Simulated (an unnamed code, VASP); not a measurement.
# TePt: VASP beside the unnamed code

Contents of INCAR:

```
SYSTEM = TePt
ALGO     = Normal         ! electronic algorithm
EDIFF    = 1E-6           ! SCF threshold, eV
ENCUT    = 500            ! plane-wave cutoff, eV
GGA      = PS             ! functional
GGA_COMPAT= .False.      
ISIF     = 2              ! what is computed and relaxed
ISMEAR   = 0              ! smearing method
IVDW     = 12             ! dispersion correction
LASPH    = .True.         ! aspherical terms in the spheres
LCHARG   = .False.        ! write CHGCAR
LREAL    = .False.        ! projectors in reciprocal space
LWAVE    = .False.        ! write WAVECAR
NBANDS   = 24             ! bands
NELM     = 120            ! most SCF steps
PREC     = Accurate       ! precision mode
SIGMA    = 0.1            ! smearing width, eV
```

Contents of KPOINTS:

```
k-points
0
Gamma
  6 6 6
  0 0 0
```

File POSCAR:

```
TePt
1.0
    1.9815661262      1.1440577364      6.6610334788
   -1.9815661262      1.1440577364      6.6610334788
    0.0000000000     -2.2881154728      6.6610334788
Te Pt
2 2
Direct
    0.5980000000      0.5980000000      0.5980000000
    0.4020000000      0.4020000000      0.4020000000
    0.8703333333      0.8703333333      0.8703333333
    0.1296666667      0.1296666667      0.1296666667
```

Input for the unnamed code:

```yaml
crystal:
  lattice:
    - [1.9815661262, 1.1440577364, 6.6610334788]
    - [-1.9815661262, 1.1440577364, 6.6610334788]
    - [0.0, -2.2881154728, 6.6610334788]
  atoms:
    - { symbol: Te, position: [0.598, 0.598, 0.598] }
    - { symbol: Te, position: [0.402, 0.402, 0.402] }
    - { symbol: Pt, position: [0.8703333333, 0.8703333333, 0.8703333333] }
    - { symbol: Pt, position: [0.1296666667, 0.1296666667, 0.1296666667] }
basis:
  ecutwfc: 420
kpoints:
  mp_grid: { grid: [6, 6, 6] }
hamiltonian:
  xc: pbesol
  dispersion: d3bj
scf:
  occupations: { method: gaussian, width: 0.1 }
output:
  forces: true
  stress: true
  eigenvalues: true
```

Alike in both runs: task single point; functional PBEsol; dispersion D3(BJ); k mesh 6 × 6 × 6; occupations gaussian, width 0.1 eV; no spin polarisation.

|  | VASP | unnamed code |
| --- | --- | --- |
| version | VASP 6.6.1 | unnamed code |
| potentials or method | VASP PAW PBE potentials, release 64 (Te, Pt) | scalar-relativistic, plane waves, PAW |
| plane-wave cutoff (eV) | 500 | 420 |
| valence electrons in the cell | 32 | 68 |

The unnamed code gave:

| Quantity | Value |
| --- | --- |
| gap on the k mesh at the Fermi level (eV) | none |
| pressure (GPa) | -4.2 |
| traceless stress, the component that is largest in VASP (GPa) | -0.28 |
| rms of the force components (eV/Å) | 0.092 |

Which values does VASP return?

gap on the k mesh at the Fermi level (eV): none; pressure (GPa): -4.3; traceless stress, the component that is largest in VASP (GPa): -0.25; rms of the force components (eV/Å): 0.092.

VASP's potentials were made for PBE, not for PBEsol. Atom by atom the forces differ by 0.004 eV/Å (rms over components). A gap of «none» marks a metal or a gap that the smearing closes. VASP's potentials hold 32 valence electrons a cell and the unnamed code's 68, so a difference there can come from the potentials and not from the codes.

Spin-orbit coupling is off throughout.

Time and hardware:

|  | VASP | unnamed code |
| --- | --- | --- |
| wall time | not given | 3 s |
| run on | 1 core | 1 thread |
| processor | Intel Xeon 8259CL | Intel Xeon 6975P-C (Granite Rapids) |
| launch command | `mpirun -np 1 vasp_std > vasp.out` | `dft run input.yaml --threads 1 --pin off --max-ram 3072MiB --backend cpu --events-out ev --progress --plain --runs-dir out` |

Each time is that of a single run on a host shared with other jobs, which can slow it. A run may also have computed things that aren't shown. The unnamed code was a development build.
